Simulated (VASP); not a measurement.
# AlGaN2 (P1) in VASP: further runs, part 2 of 2

VASP 6.6.1.

## (3) Single point, LDA (the part above a cut slid along it)

INCAR

```
PREC = Accurate
ENCUT = 600
EDIFF = 1E-6
ISMEAR = 0
SIGMA = 0.05
LREAL = False
LASPH = True
NELM = 120
ALGO = Normal
ISIF = 2
LWAVE = False
LCHARG = True
GGA = CA
LELF = True
LVHAR = True
NBANDS = 36
GGA_COMPAT = False
```

KPOINTS

```
regular mesh
0
Gamma
  7 7 3
```

POSCAR

```
AlGaN2
1.0
   -3.1408770487      0.0000000000      0.0000000000
    0.0000000000     -3.1408770487      0.0000000000
   -1.0468543203      1.0468543203      8.8476758800
Al Ga N
2 2 4
Direct
    0.2282105150      0.7717894850      0.8154500000
    0.3948605150      0.6051394850      0.3154500000
   -0.1884644850      0.1884644850      0.5654500000
   -0.0218144850      0.0218144850      0.0654500000
    0.1885036844      0.3114963156      0.9345824050
    0.3551536844      0.1448463156      0.4345824050
   -0.2320826544      0.7320826544      0.6963175950
   -0.0654326544      0.5654326544      0.1963175950
```

Potentials or basis: VASP PAW LDA potentials, release 64 (Al, Ga_d, N).

The run is started by

```bash
> cat potpaw_LDA.64/Al/POTCAR potpaw_LDA.64/Ga_d/POTCAR potpaw_LDA.64/N/POTCAR > POTCAR
> mpirun -np 1 vasp_std > vasp.out
```

OUTCAR:

```text
PREC = Accurate
   ENCUT = 600
   EDIFF = 1E-6
   ISMEAR = 0
   LREAL = False
   LASPH = True
   NELM = 120
   ISIF = 2
   GGA = CA

 ion  position               nearest neighbor table
   1  0.228  0.772  0.815-   5 1.89   7 1.89   7 1.89   5 1.89   4 2.33   3 3.13   3 3.13   3 3.13
                             3 3.13
   2  0.395  0.605  0.315-   8 1.89   6 1.89   6 1.89   8 1.89   4 3.13   3 3.13   3 3.13   4 3.13
                             4 3.13   3 3.13   3 3.13   4 3.13
   3  0.812  0.188  0.565-   6 1.95   7 1.95   7 1.95   6 1.95   1 3.13   2 3.13   1 3.13   2 3.13
                             2 3.13   1 3.13   2 3.13   1 3.13
   4  0.978  0.022  0.065-   5 1.65   8 1.95   8 1.95   1 2.33   2 3.13   2 3.13   2 3.13   2 3.13

   5  0.189  0.311  0.935-   4 1.65   1 1.89   1 1.89
   6  0.355  0.145  0.435-   2 1.89   2 1.89   3 1.95   3 1.95
   7  0.768  0.732  0.696-   1 1.89   1 1.89   3 1.95   3 1.95
   8  0.935  0.565  0.196-   2 1.89   2 1.89   4 1.95   4 1.95

  LATTYP: Found a base centered monoclinic cell.
 ALAT       =     4.4418709200
 B/A-ratio  =     1.0000000000
 C/A-ratio  =     2.0195733823
 COS(beta)  =    -0.1650348548

  Lattice vectors:

 A1 = (   0.0000000000,  -3.1408770487,   0.0000000000)
 A2 = (   3.1408770487,   0.0000000000,   0.0000000000)
 A3 = (  -1.0468543203,   1.0468543203,   8.8476758800)

Analysis of symmetry for initial positions (statically):
=====================================================================
 Subroutine PRICEL returns:
 Original cell was already a primitive cell.

 Routine SETGRP: Setting up the symmetry group for a
 base centered monoclinic supercell.

 Subroutine GETGRP returns: Found  1 space group operations
 (whereof  1 operations were pure point group operations)
 out of a pool of  4 trial point group operations.

The static configuration has the point symmetry C_1 .

Analysis of symmetry for dynamics (positions and initial velocities):
=====================================================================
 Subroutine PRICEL returns:
 Original cell was already a primitive cell.

 Routine SETGRP: Setting up the symmetry group for a
 base centered monoclinic supercell.

 Subroutine GETGRP returns: Found  1 space group operations
 (whereof  1 operations were pure point group operations)
 out of a pool of  4 trial point group operations.

The dynamic configuration has the point symmetry C_1 .

 Subroutine INISYM returns: Found  1 space group operations
 (whereof  1 operations are pure point group operations),
 and found     1 'primitive' translations

----------------------------------------------------------------------------------------

                                     Primitive cell

  volume of cell :      87.2833

  direct lattice vectors                    reciprocal lattice vectors
    -3.140877049  0.000000000  0.000000000    -0.318382409  0.000000000 -0.037670910
     0.000000000 -3.140877049  0.000000000     0.000000000 -0.318382409  0.037670910
    -1.046854320  1.046854320  8.847675880     0.000000000  0.000000000  0.113024032

[... 53 lines left out ...]
  0.142857  0.000000 -0.000000      2.000000
  0.000000  0.142857  0.000000      2.000000
  0.285714  0.000000  0.000000      2.000000
  0.000000  0.285714  0.000000      2.000000
  0.428571  0.000000  0.000000      2.000000
[... 16 lines left out ...]
 -0.285714  0.285714  0.000000      2.000000
  0.428571  0.428571  0.000000      2.000000
 [... further k-points ...]
   k-points           NKPTS =     74   k-points in BZ     NKDIM =     74   number of bands    NBANDS=     36
   number of dos      NEDOS =    301   number of ions     NIONS =      8
   total plane-waves  NPLWV =  56448
   dimension x,y,z NGX =    28 NGY =   28 NGZ =   72
   dimension x,y,z NGXF=    56 NGYF=   56 NGZF=  144
   ions per type =               2   2   4
   NGX,Y,Z   is equivalent  to a cutoff of  14.82, 14.82, 13.34 a.u.
   NGXF,Y,Z  is equivalent  to a cutoff of  29.64, 29.64, 26.69 a.u.
 SYSTEM =  unknown system
   PREC   = accura    normal or accurate (medium, high low for compatibility)
   ISTART =      0    job   : 0-new  1-cont  2-samecut
   ICHARG =      2    charge: 1-file 2-atom 10-const
   ISPIN  =      1    spin polarized calculation?
   LNONCOLLINEAR =      F non collinear calculations
   LSORBIT =      F    spin-orbit coupling
   LASPH  =      T    aspherical Exc in radial PAW
   ENCUT  =  600.0 eV  44.10 Ry    6.64 a.u.   6.27  6.27 17.92*2*pi/ulx,y,z
   NELM   =    120;   NELMIN=  2; NELMDL= -5     # of ELM steps
   EDIFF  = 0.1E-05   stopping-criterion for ELM
   LREAL  =      F    real-space projection
   EDIFFG = 0.1E-04   stopping-criterion for IOM
   NSW    =      0    number of steps for IOM
   IBRION =     -1    ionic relax: 0-MD 1-quasi-New 2-CG
   NFREE  =      0    steps in history (QN), initial steepest desc. (CG)
   ISIF   =      2    stress and relaxation
   ISYM   =      2    0-nonsym 1-usesym 2-fastsym
   POTIM  = 0.5000    time-step for ionic-motion
   TEBEG  =    0.0;   TEEND  =   0.0 temperature during run
   PSTRESS=    0.0 pullay stress
   NELECT =      52.0000    total number of electrons
   NUPDOWN=      -1.0000    fix difference up-down
   EMIN   =  10.00;   EMAX   =-10.00  energy-range for DOS
   EFERMI =   0.00;   METHOD = LEGACY
   ISMEAR =     0;   SIGMA  =   0.05  broadening in eV -4-tet -1-fermi 0-gaus
   EFERMI_NEDOS =   21; number of points for ismear=-14 and -15
   IALGO  =     38    algorithm
   IMIX   =      4    mixing-type and parameters
     AMIX     =   0.40;   BMIX     =  1.00
     AMIX_MAG =   1.60;   BMIX_MAG =  1.00
  volume/ion in A,a.u.               =      10.91        73.63
  Fermi-wavevector in a.u.,A,eV,Ry     =   1.377523  2.603141 25.818009  1.897570
  Thomas-Fermi vector in A             =   2.502669
   LORBIT       =      0    0 simple, 1 ext, 2 COOP (PROOUT), +10 PAW based schemes
   GGA     = CA    functional components
   LHFCALC =     F    Hartree Fock is set to
   AEXX    =    0.0000 exact exchange contribution
   IVDW    =     0    specifies the selected vdW correction
   LEPSILON=     F    determine dielectric tensor
   LRPA    =     F    only Hartree local field effects (RPA)
 non-spin polarized calculation
 Gauss-broadening in eV      SIGMA  =   0.05
  energy-cutoff  :      600.00
  volume of cell :       87.28
 maximum number of plane-waves:      2938
 NGX is ok and might be reduce to    28
   NGX = 13   NGY = 13   NGZ = 35

 number of electron      52.0000009 magnetization

 Free energy of the ion-electron system (eV)
  ---------------------------------------------------
  ext. energy  EPLUGINS =         0.00000000
  ---------------------------------------------------
  free energy    TOTEN  =       -56.97187399 eV

  energy without entropy =      -56.97187399  energy(sigma->0) =      -56.97187399

 E-fermi :   6.1379     XC(G=0): -11.7097

 val. band max:        5.8915583439   @ k =   0.0000   0.4286   0.0000
 cond. band min:       6.7308337382   @ k =   0.4286   0.4286   0.0000
 fundamental gap:      0.8392753943
 Fermi energy:         6.1378663205

 k-point     1 :       0.0000    0.0000    0.0000
  band No.  band energies     occupation
      1     -10.7401      2.00000
      2      -9.4422      2.00000
      3      -9.1868      2.00000
      4      -8.7883      2.00000
      5      -8.6277      2.00000
      6      -8.5617      2.00000
[... 925 lines left out ...]
     35      16.1202      0.00000
     36      16.6271      0.00000

 [... further k-points ...]

------------------------ aborting loop because EDIFF is reached ----------------------------------------

  FORCE on cell =-STRESS in cart. coord.  units (eV):
  Direction    XX          YY          ZZ          XY          YZ          ZX
  --------------------------------------------------------------------------------------
  -------------------------------------------------------------------------------------
  Total        0.9311162     -4.8828540     13.2956511      1.1513182     -1.9762884      5.2004381
  in kB       17.0916257    -89.6299690    244.0557908     21.1336684    -36.2768713     95.4595618
  external PRESSURE =      57.1724825 kB  Pullay stress =       0.0000000 kB

 VOLUME and BASIS-vectors are now :
 -----------------------------------------------------------------------------
  energy-cutoff  :      600.00
  volume of cell :       87.28
      direct lattice vectors                 reciprocal lattice vectors
    -3.140877049  0.000000000  0.000000000    -0.318382409  0.000000000 -0.037670910
     0.000000000 -3.140877049  0.000000000     0.000000000 -0.318382409  0.037670910
    -1.046854320  1.046854320  8.847675880     0.000000000  0.000000000  0.113024032

 POSITION                                       TOTAL-FORCE (eV/Angst)
 -----------------------------------------------------------------------------------
     -1.57044     -1.57044      7.21484        -0.671551      0.516261     -2.565123
     -1.57044     -1.57044      2.79100        -0.053610     -0.172860      0.540466
     -3.14088     -0.00000      5.00292        -0.010640     -0.034246      0.116619
     -3.14088     -0.00000      0.57908         1.797948      2.473851      6.477311
     -1.57044     -0.00000      8.26888        -2.086762     -1.777782     -6.049076
     -1.57044     -0.00000      3.84504         0.077186     -0.046806      0.013436
     -3.14088     -1.57044      6.16079        -0.003301      0.219967     -0.268264
     -3.14088     -1.57044      1.73695         0.950731     -1.178385      1.734631
 -----------------------------------------------------------------------------------
    total drift:                               -0.000374     -0.000218      0.000508

  FREE ENERGIE OF THE ION-ELECTRON SYSTEM (eV)
  ---------------------------------------------------
  free  energy   TOTEN  =       -56.9718739858 eV

  energy  without entropy=      -56.9718739858  energy(sigma->0) =      -56.97187399
```

It took 7.3 min on 1 thread of Oxide Virtual Turin-like, shared host; peak memory 0.32 GiB.

Results:

```yaml
Free_energy: -56.9719 eV
Pressure: 5.7 GPa
Largest_force: 7.163 eV/Å
Band_gap_on_the_k_mesh: 0.84 eV (least direct gap 1.49 eV)
```

Forces on the atoms (eV/Å):
```
Al  -0.672  0.516 -2.565
Al  -0.054 -0.173  0.540
Ga  -0.011 -0.034  0.117
Ga   1.798  2.474  6.477
N   -2.087 -1.778 -6.049
N    0.077 -0.047  0.013
N   -0.003  0.220 -0.268
N    0.951 -1.178  1.735
```

Caveat: the cell differs from its parent crystal (the part above a cut slid along it); the stress differs along the axes, from -9 to 24 GPa; forces of over 1 eV/Å act on the atoms, so gaps and moduli don't describe the material at rest. A k mesh can miss the band edges.

## (4) Single point, LDA (the part above a cut slid along it)

INCAR

```
PREC     = Accurate       # precision mode
ENCUT    = 600            # plane-wave cutoff, eV
EDIFF    = 1E-6           # SCF threshold, eV
ISMEAR   = 0              # smearing method
SIGMA    = 0.05           # smearing width, eV
LREAL    = F              # projectors in reciprocal space
LASPH    = T              # aspherical terms in the spheres
NELM     = 120            # most SCF steps
ALGO     = Normal         # electronic algorithm
ISIF     = 2              # what is computed and relaxed
LWAVE    = F              # write WAVECAR
LCHARG   = F              # write CHGCAR
NBANDS   = 36             # bands
GGA_COMPAT= F
```

KPOINTS

```
Automatic mesh
0
Gamma
  7 7 3
```

POSCAR

```
AlGaN2
1.0
   -3.1408770487      0.0000000000      0.0000000000
    0.0000000000     -3.1408770487      0.0000000000
   -0.2616350582      0.2616350582      8.8476758800
Al Ga N
2 2 4
Direct
    0.4320730150      0.5679269850      0.8154500000
    0.4737230150      0.5262769850      0.3154500000
   -0.0471019850      0.0471019850      0.5654500000
   -0.0054519850      0.0054519850      0.0654500000
    0.4221492857      0.0778507143      0.9345824050
    0.4637992857      0.0362007143      0.4345824050
   -0.0580032557      0.5580032557      0.6963175950
   -0.0163532557      0.5163532557      0.1963175950
```

The run is started by

```bash
> cat potpaw_LDA.64/Al/POTCAR potpaw_LDA.64/Ga_d/POTCAR potpaw_LDA.64/N/POTCAR > POTCAR
> mpirun -np 1 vasp_std > vasp.out
```

Wall time 5.5 min (1 thread of Oxide Virtual Turin-like, shared host); peak memory 0.32 GiB.

It converged, with:

* Free energy: -60.0976 eV
* Pressure: -2.2 GPa
* Largest force: 3.042 eV/Å
* Band gap on the k mesh: 2.73 eV

Forces on the atoms (eV/Å):
```
Al  -0.235  0.111 -0.105
Al  -0.046 -0.053  0.050
Ga  -0.004 -0.011  0.027
Ga   2.562 -0.403  1.447
N   -2.703  0.583 -1.267
N    0.036 -0.016  0.137
N    0.007  0.082 -0.203
N    0.383 -0.293 -0.087
```

Stress tensor (GPa, compression positive):
```
-1.14  0.92  7.54
 0.92 -5.01 -3.28
 7.54 -3.28 -0.56
```

Levels at points of the mesh, in eV from the valence-band top:
```
           k point  band 23  band 24  band 25  band 26  band 27  band 28  band 29  band 30
(0.00, 0.00, 0.00)    -0.97    -0.30    -0.03     0.00     2.73     3.47     5.08     5.18
```

Caveat: the cell differs from its parent crystal (the part above a cut slid along it); forces of over 1 eV/Å act on the atoms, so gaps and moduli don't describe the material at rest.

## (5) The runs side by side

```csv
cell,gap on the mesh (eV),pressure (GPa),largest force (eV/Å)
"a = 3.141, b = 3.141, c = 8.879 Å, angles 93.4, 86.6, 90.0°, 8 atoms",2.31,2.3,6.50
"a = 3.141, b = 3.141, c = 8.971 Å, angles 96.7, 83.3, 90.0°, 8 atoms",0.84,5.7,7.16
"a = 3.141, b = 3.141, c = 8.855 Å, angles 91.7, 88.3, 90.0°, 8 atoms",2.73,-2.2,3.04
```

Alike in all rows: task single point; level LDA; potentials or basis VASP PAW LDA potentials, release 64 (Al, Ga_d, N); no spin polarisation; k mesh 7 × 7 × 3; cutoff (eV) 600; smearing gaussian 0.05 eV.

Caveats: forces of over 1 eV/Å act on the atoms, so gaps and moduli don't describe the material at rest; the stress differs along the axes, from -6 to 9 GPa (at least some runs); the stress differs along the axes, from -9 to 24 GPa (at least some runs).

Total energies depend on the potentials used, so only differences within one code and one set of settings carry meaning.
